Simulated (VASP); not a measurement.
# Sn2C3 (F-43m) in VASP: single point with PBE

Aim: the single point of Sn2C3 with PBE.

All numbers are computed with VASP 6.6.1; they aren't measurements. Logs are shortened: lines on timing, memory, paths and dates and some standing lists are left out, and cuts for length are marked.

**1. The cell of the first run**

Symmetry: F-43m, No. 216, cubic system. Conventional cell: a = 9.385 Å, b = 9.385 Å, c = 9.385 Å, α = 90.00°, β = 90.00°, γ = 90.00°. Within 3.8 Å of Sn (site symmetry 3m) lie 9 C at 2.90 to 3.74 Å and 6 Sn at 3.20 to 3.43 Å. Within 2.1 Å of C (site symmetry 2mm) lie 4 C at 1.61 Å.

The cell was generated, and may not be a known phase.

**2. Single point, PBE**

The input, INCAR:

```
PREC = Accurate
ENCUT = 600
EDIFF = 1E-6
ISMEAR = 0
SIGMA = 0.2
LREAL = False
LASPH = True
NELM = 120
ALGO = Normal
ISIF = 2
LWAVE = False
LCHARG = False
GGA = PE
NBANDS = 51
GGA_COMPAT = False
```

The input, KPOINTS:

```
Automatic mesh
0
Gamma
  3 3 3
```

The input, POSCAR:

```
Sn2C3
1.0
    0.0000000000      4.6924251846      4.6924251846
    4.6924251846      0.0000000000      4.6924251846
    4.6924251846      4.6924251846      0.0000000000
Sn C
4 6
Direct
    0.3793946289      0.3793946289      0.3793946289
    0.3793946289      0.3793946289      0.8618161134
    0.3793946289      0.8618161134      0.3793946289
    0.8618161134      0.3793946289      0.3793946289
    0.8784450384      0.1215549616      0.1215549616
    0.1215549616      0.8784450384      0.8784450384
    0.1215549616      0.8784450384      0.1215549616
    0.8784450384      0.1215549616      0.8784450384
    0.1215549616      0.1215549616      0.8784450384
    0.8784450384      0.8784450384      0.1215549616
```

Potentials or basis: VASP PAW PBE potentials, release 64 (Sn_d, C).

On the command line:

```
cat potpaw_PBE.64/Sn_d/POTCAR potpaw_PBE.64/C/POTCAR > POTCAR
mpirun -np 1 vasp_std > vasp.out
```

OUTCAR:

```text
PREC = Accurate
   ENCUT = 600
   EDIFF = 1E-6
   ISMEAR = 0
   LREAL = False
   LASPH = True
   NELM = 120
   ISIF = 2
   GGA = PE

 ion  position               nearest neighbor table
   1  0.379  0.379  0.379-   5 2.90   7 2.90   9 2.90   2 3.20   3 3.20   4 3.20   2 3.43   3 3.43
                             4 3.43
   2  0.379  0.379  0.862-   6 2.90   8 2.90   9 2.90   1 3.20   3 3.20   4 3.20   1 3.43   3 3.43
                             4 3.43
   3  0.379  0.862  0.379-   6 2.90  10 2.90   7 2.90   1 3.20   2 3.20   4 3.20   1 3.43   2 3.43
                             4 3.43
   4  0.862  0.379  0.379-   8 2.90  10 2.90   5 2.90   1 3.20   2 3.20   3 3.20   1 3.43   2 3.43
                             3 3.43
   5  0.878  0.122  0.122-   7 1.61   8 1.61   9 1.61  10 1.61   1 2.90   4 2.90
   6  0.122  0.878  0.878-   7 1.61   8 1.61   9 1.61  10 1.61   2 2.90   3 2.90
   7  0.122  0.878  0.122-   5 1.61   6 1.61   9 1.61  10 1.61   1 2.90   3 2.90
   8  0.878  0.122  0.878-   5 1.61   6 1.61   9 1.61  10 1.61   2 2.90   4 2.90
   9  0.122  0.122  0.878-   5 1.61   6 1.61   7 1.61   8 1.61   1 2.90   2 2.90
  10  0.878  0.878  0.122-   5 1.61   6 1.61   7 1.61   8 1.61   3 2.90   4 2.90

  LATTYP: Found a face centered cubic cell.
 ALAT       =     9.3848503692

  Lattice vectors:

 A1 = (   0.0000000000,   4.6924251846,   4.6924251846)
 A2 = (   4.6924251846,   0.0000000000,   4.6924251846)
 A3 = (   4.6924251846,   4.6924251846,   0.0000000000)

Analysis of symmetry for initial positions (statically):
=====================================================================
 Subroutine PRICEL returns:
 Original cell was already a primitive cell.

 Routine SETGRP: Setting up the symmetry group for a
 face centered cubic supercell.

 Subroutine GETGRP returns: Found 24 space group operations
 (whereof 24 operations were pure point group operations)
 out of a pool of 48 trial point group operations.

The static configuration has the point symmetry T_d .

Analysis of symmetry for dynamics (positions and initial velocities):
=====================================================================
 Subroutine PRICEL returns:
 Original cell was already a primitive cell.

 Routine SETGRP: Setting up the symmetry group for a
 face centered cubic supercell.

 Subroutine GETGRP returns: Found 24 space group operations
 (whereof 24 operations were pure point group operations)
 out of a pool of 48 trial point group operations.

The dynamic configuration has the point symmetry T_d .

 Subroutine INISYM returns: Found 24 space group operations
 (whereof 24 operations are pure point group operations),
 and found     1 'primitive' translations

----------------------------------------------------------------------------------------

                                     Primitive cell

  volume of cell :     206.6437

  direct lattice vectors                    reciprocal lattice vectors
     0.000000000  4.692425185  4.692425185    -0.106554709  0.106554709  0.106554709
     4.692425185  0.000000000  4.692425185     0.106554709 -0.106554709  0.106554709
     4.692425185  4.692425185  0.000000000     0.106554709  0.106554709 -0.106554709

  length of vectors
     6.636091336  6.636091336  6.636091336     0.184558170  0.184558170  0.184558170

  position of ions in fractional coordinates (direct lattice)
     0.379394629  0.379394629  0.379394629
     0.379394629  0.379394629  0.861816113
     0.379394629  0.861816113  0.379394629
     0.861816113  0.379394629  0.379394629
     0.878445038  0.121554962  0.121554962
     0.121554962  0.878445038  0.878445038
     0.121554962  0.878445038  0.121554962
     0.878445038  0.121554962  0.878445038
     0.121554962  0.121554962  0.878445038
     0.878445038  0.878445038  0.121554962

  ion indices of the primitive-cell ions
   primitive index   ion index
                 1           1
                 2           2
                 3           3
                 4           4
                 5           5
                 6           6
                 7           7
                 8           8
                 9           9
                10          10

----------------------------------------------------------------------------------------

 KPOINTS: Automatic mesh

Automatic generation of k-mesh.
 Grid dimensions read from file:
 generate k-points for:    3    3    3

 Generating k-lattice:

  Cartesian coordinates                     Fractional coordinates (reciprocal lattice)
    -0.035518236  0.035518236  0.035518236     0.333333333  0.000000000  0.000000000
     0.035518236 -0.035518236  0.035518236     0.000000000  0.333333333  0.000000000
     0.035518236  0.035518236 -0.035518236     0.000000000  0.000000000  0.333333333

  Length of vectors
     0.061519390  0.061519390  0.061519390

  Shift w.r.t. Gamma in fractional coordinates (k-lattice)
     0.000000000  0.000000000  0.000000000

 Subroutine IBZKPT returns following result:
 ===========================================

 Found      4 irreducible k-points:

 Following reciprocal coordinates:
            Coordinates               Weight
  0.000000  0.000000  0.000000      1.000000
  0.333333  0.000000  0.000000      8.000000
  0.333333  0.333333  0.000000      6.000000
 -0.333333  0.333333  0.000000     12.000000
   k-points           NKPTS =      4   k-points in BZ     NKDIM =      4   number of bands    NBANDS=     51
   number of dos      NEDOS =    301   number of ions     NIONS =     10
   total plane-waves  NPLWV = 157464
   dimension x,y,z NGX =    54 NGY =   54 NGZ =   54
   dimension x,y,z NGXF=   108 NGYF=  108 NGZF=  108
   ions per type =               4   6
   NGX,Y,Z   is equivalent  to a cutoff of  13.53, 13.53, 13.53 a.u.
   NGXF,Y,Z  is equivalent  to a cutoff of  27.06, 27.06, 27.06 a.u.
 SYSTEM =  unknown system
   PREC   = accura    normal or accurate (medium, high low for compatibility)
   ISTART =      0    job   : 0-new  1-cont  2-samecut
   ICHARG =      2    charge: 1-file 2-atom 10-const
   ISPIN  =      1    spin polarized calculation?
   LNONCOLLINEAR =      F non collinear calculations
   LSORBIT =      F    spin-orbit coupling
   LASPH  =      T    aspherical Exc in radial PAW
   ENCUT  =  600.0 eV  44.10 Ry    6.64 a.u.  13.25 13.25 13.25*2*pi/ulx,y,z
   NELM   =    120;   NELMIN=  2; NELMDL= -5     # of ELM steps
   EDIFF  = 0.1E-05   stopping-criterion for ELM
   LREAL  =      F    real-space projection
[... 7 lines left out ...]
   TEBEG  =    0.0;   TEEND  =   0.0 temperature during run
   PSTRESS=    0.0 pullay stress
   NELECT =      80.0000    total number of electrons
   NUPDOWN=      -1.0000    fix difference up-down
   EMIN   =  10.00;   EMAX   =-10.00  energy-range for DOS
   EFERMI =   0.00;   METHOD = LEGACY
   ISMEAR =     0;   SIGMA  =   0.20  broadening in eV -4-tet -1-fermi 0-gaus
   EFERMI_NEDOS =   21; number of points for ismear=-14 and -15
   IALGO  =     38    algorithm
   IMIX   =      4    mixing-type and parameters
     AMIX     =   0.40;   BMIX     =  1.00
     AMIX_MAG =   1.60;   BMIX_MAG =  1.00
  volume/ion in A,a.u.               =      20.66       139.45
  Fermi-wavevector in a.u.,A,eV,Ry     =   1.193157  2.254739 19.369564  1.423623
  Thomas-Fermi vector in A             =   2.329178
   LORBIT       =      0    0 simple, 1 ext, 2 COOP (PROOUT), +10 PAW based schemes
   GGA     = PE    functional components
   LHFCALC =     F    Hartree Fock is set to
   AEXX    =    0.0000 exact exchange contribution
   IVDW    =     0    specifies the selected vdW correction
   LEPSILON=     F    determine dielectric tensor
   LRPA    =     F    only Hartree local field effects (RPA)
 non-spin polarized calculation
 Gauss-broadening in eV      SIGMA  =   0.20
  energy-cutoff  :      600.00
  volume of cell :      206.64
 maximum number of plane-waves:      6915
 NGX is ok and might be reduce to    54

 number of electron      79.9999986 magnetization

 Free energy of the ion-electron system (eV)
  ---------------------------------------------------
  ext. energy  EPLUGINS =         0.00000000
  ---------------------------------------------------
  free energy    TOTEN  =       -53.34405355 eV

  energy without entropy =      -53.20397180  energy(sigma->0) =      -53.27401268

 E-fermi :   4.7814     XC(G=0):  -8.9744

 val. band max:        4.7018443467   @ k =  -0.3333   0.3333   0.0000
 cond. band min:       4.8511723431   @ k =  -0.3333   0.3333   0.0000
 fundamental gap:      0.1493279964
 Fermi energy:         4.7814118936

 k-point     1 :       0.0000    0.0000    0.0000
  band No.  band energies     occupation
      1     -18.7261      2.00000
      2     -16.7903      2.00000
      3     -16.7903      2.00000
      4     -16.7769      2.00000
      5     -16.7595      2.00000
      6     -16.7595      2.00000
[... 43 lines left out ...]
     50       9.2268      0.00000
     51      10.1037      0.00000

 k-point     2 :       0.3333    0.0000    0.0000
  band No.  band energies     occupation
      1     -18.7259      2.00000
      2     -16.7799      2.00000
      3     -16.7799      2.00000
      4     -16.7648      2.00000
      5     -16.7541      2.00000
      6     -16.7465      2.00000
[... 43 lines left out ...]
     50       9.2428      0.00000
     51       9.4691      0.00000

 k-point     3 :       0.3333    0.3333    0.0000
  band No.  band energies     occupation
      1     -18.7259      2.00000
      2     -16.7818      2.00000
      3     -16.7615      2.00000
      4     -16.7549      2.00000
      5     -16.7489      2.00000
      6     -16.7489      2.00000
[... 43 lines left out ...]
     50       8.8703      0.00000
     51       9.1776      0.00000

 k-point     4 :      -0.3333    0.3333    0.0000
  band No.  band energies     occupation
      1     -18.7257      2.00000
      2     -16.7745      2.00000
      3     -16.7568      2.00000
      4     -16.7547      2.00000
      5     -16.7447      2.00000
      6     -16.7419      2.00000
[... 43 lines left out ...]
     50       8.3685      0.00000
     51       8.6875      0.00000

------------------------ aborting loop because EDIFF is reached ----------------------------------------

  FORCE on cell =-STRESS in cart. coord.  units (eV):
  Direction    XX          YY          ZZ          XY          YZ          ZX
  --------------------------------------------------------------------------------------
  -------------------------------------------------------------------------------------
  Total        0.4148872      0.4148872      0.4148872      0.0000000     -0.0000000     -0.0000000
  in kB        3.2167591      3.2167591      3.2167591      0.0000000     -0.0000000     -0.0000000
  external PRESSURE =       3.2167591 kB  Pullay stress =       0.0000000 kB

 VOLUME and BASIS-vectors are now :
 -----------------------------------------------------------------------------
  energy-cutoff  :      600.00
  volume of cell :      206.64
      direct lattice vectors                 reciprocal lattice vectors
     0.000000000  4.692425185  4.692425185    -0.106554709  0.106554709  0.106554709
     4.692425185  0.000000000  4.692425185     0.106554709 -0.106554709  0.106554709
     4.692425185  4.692425185  0.000000000     0.106554709  0.106554709 -0.106554709

 POSITION                                       TOTAL-FORCE (eV/Angst)
 -----------------------------------------------------------------------------------
      3.56056      3.56056      3.56056         0.033494      0.033494      0.033494
      5.82429      5.82429      3.56056        -0.033494     -0.033494      0.033494
      5.82429      3.56056      5.82429        -0.033494      0.033494     -0.033494
      3.56056      5.82429      5.82429         0.033494     -0.033494     -0.033494
      1.14078      4.69243      4.69243         0.097872     -0.000000      0.000000
      8.24408      4.69243      4.69243        -0.097872     -0.000000      0.000000
      4.69243      1.14078      4.69243         0.000000      0.097872      0.000000
      4.69243      8.24408      4.69243         0.000000     -0.097872      0.000000
      4.69243      4.69243      1.14078         0.000000     -0.000000      0.097872
      4.69243      4.69243      8.24408         0.000000     -0.000000     -0.097872
 -----------------------------------------------------------------------------------
    total drift:                               -0.000000     -0.000000     -0.000000

  FREE ENERGIE OF THE ION-ELECTRON SYSTEM (eV)
  ---------------------------------------------------
  free  energy   TOTEN  =       -53.3440535523 eV

  energy  without entropy=      -53.2039718023  energy(sigma->0) =      -53.27401268
```

Run time: 80 s. Hardware: 1 thread of Intel Xeon 8481C, shared host; peak memory 0.39 GiB.

Results:

* Free energy: -53.3441 eV
* Pressure: 0.3 GPa
* Largest force: 0.098 eV/Å
* Band gap on the k mesh: zero (bands 40 and 41 overlap by 0.26 eV)

Forces on the atoms (eV/Å):
```
Sn   0.033  0.033  0.033
Sn  -0.033 -0.033  0.033
Sn  -0.033  0.033 -0.033
Sn   0.033 -0.033 -0.033
C    0.098  0.000  0.000
C   -0.098  0.000  0.000
C    0.000  0.098  0.000
C    0.000 -0.098  0.000
C    0.000  0.000  0.098
C    0.000  0.000 -0.098
```

Caveat: the k points lie up to 0.39 Å⁻¹ apart; semilocal functionals underestimate gaps, and a narrow one can read as zero; spin-orbit coupling is left out, which moves the levels of the heavy elements.

The gap in the log of VASP goes by the Fermi energy; the results here count the filled bands.